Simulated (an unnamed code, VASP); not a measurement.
## Two plane-wave programs on Pt

Contents of INCAR:

```
SYSTEM = Pt
PREC = Accurate
ENCUT = 520
EDIFF = 1E-7
ISMEAR = 0
SIGMA = 0.15
LREAL = .False.
LASPH = .True.
NELM = 100
ALGO = Normal
ISIF = 2
LWAVE = .False.
LCHARG = .False.
GGA = PS
NBANDS = 11
```

Contents of KPOINTS:

```
Automatic mesh
0
Gamma
  22 22 22
  0 0 0
```

POSCAR

```
Pt
1.0
   -1.5604567000      1.5604567000      1.5366934000
    1.5604567000     -1.5604567000      1.5366934000
    1.5604567000      1.5604567000     -1.5366934000
Pt
1
Direct
    0.0000000000      0.0000000000      0.0000000000
```

Input for the unnamed code:

```yaml
crystal:
  lattice:
    - [-1.5604567, 1.5604567, 1.5366934]
    - [1.5604567, -1.5604567, 1.5366934]
    - [1.5604567, 1.5604567, -1.5366934]
  atoms:
    - { symbol: Pt, position: [0.0, 0.0, 0.0] }
basis:
  ecutwfc: 420
kpoints:
  mp_grid: { grid: [22, 22, 22] }
hamiltonian:
  xc: pbesol
scf:
  occupations: { method: gaussian, width: 0.15 }
output:
  forces: true
  stress: true
  eigenvalues: true
```

Change from the starting cell: strain -0.015 along x and y, -0.030 along z, atoms carried along.

Alike in both runs: task single point; functional PBEsol; k mesh 22 × 22 × 22; occupations gaussian, width 0.15 eV; no spin polarisation.

|  | VASP | unnamed code |
| --- | --- | --- |
| version | VASP 6.6.1 | unnamed code |
| potentials or method | VASP PAW PBE potentials, release 64 (Pt) | scalar-relativistic, plane waves, PAW |
| plane-wave cutoff (eV) | 520 | 420 |
| valence electrons in the cell | 10 | 18 |

The unnamed code gave:

| Item | Value |
| --- | --- |
| gap on the k mesh at the Fermi level (eV) | none |
| pressure (GPa) | 4.6 |
| traceless stress, the component that is largest in VASP (GPa) | -1.24 |

Estimate VASP's values.

gap on the k mesh at the Fermi level (eV): none; pressure (GPa): 4.2; traceless stress, the component that is largest in VASP (GPa): -1.24.

VASP's potentials were made for PBE, not for PBEsol. A gap of «none» marks a metal or a gap that the smearing closes. VASP's potentials hold 10 valence electrons a cell and the unnamed code's 18, so a difference there can come from the potentials and not from the codes.

Spin-orbit coupling is off throughout.

Time and hardware:

|  | unnamed code | VASP |
| --- | --- | --- |
| wall time | 11 s | not given |
| run on | 1 thread | 1 core |
| processor | Intel Xeon Platinum 8259CL (Skylake/Cascade Lake) | AMD EPYC 9R45 (Zen 5) |
| launch command | `dft run input.yaml --threads 1 --pin off --max-ram 2560MiB --backend cpu --events-out ev --progress --plain --runs-dir out` | `mpirun -np 1 vasp_std > vasp.out` |

Each time is that of a single run on a shared host, so it is rough. A time includes anything else that the run computed. The unnamed code was a development build. These times show the scale of the cost.
